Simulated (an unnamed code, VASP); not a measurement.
**Two plane-wave programs on BN**

```
B N
1.0
     0.00000    1.78994    1.78994
     1.78994    0.00000    1.78994
     1.78994    1.78994    0.00000
B N
1 1
Direct
  0.00000 0.00000 0.00000
  0.25000 0.25000 0.25000
```

Alike in both runs: functional LDA; k mesh 8 × 8 × 8; occupations gaussian, width 0.02 eV; no spin polarisation.

The unnamed code relaxed the structure, and its values are those at the end. VASP's run is a single point on that final structure, the one shown.

|  | VASP | unnamed code |
| --- | --- | --- |
| version | VASP 6.6.1 | unnamed code |
| potentials or method | VASP PAW LDA potentials, release 64 (B_h, N_h) | scalar-relativistic, plane waves, PAW |
| plane-wave cutoff (eV) | 1330 | 420 |
| valence electrons in the cell | 8 | 8 |

|  | VASP | unnamed code | unnamed code less VASP |
| --- | --- | --- | --- |
| gap on the k mesh at the Fermi level (eV) | 4.38 | 4.39 | +0.007 |
| least direct gap on the mesh (eV) | 8.83 | 8.83 | +0.002 |
| pressure (GPa) | 0.9 | 0.0 | -0.95 |

The unnamed code warns that its potentials were made for another functional, while VASP's fit it. LDA's correlation is that of Perdew and Zunger in VASP and of Perdew and Wang (1992) in the unnamed code.

Run times:

|  | unnamed code | VASP |
| --- | --- | --- |
| wall time | 0.56 s | not given |
| run on | 2 threads | 1 core |
| processor | Intel Xeon at 2.3 GHz | AMD EPYC 7R43 (Zen 3) |
| launch command | `dft run input.yaml --threads 2 --pin off --max-ram 6144MiB --backend cpu --events-out ev --progress --plain --runs-dir out` | `mpirun -np 1 vasp_std > vasp.out` |

Each time is that of a single run on a host shared with other jobs, which can slow it. The unnamed code's time covers its whole relaxation, of 2 steps. The unnamed code was a development build.
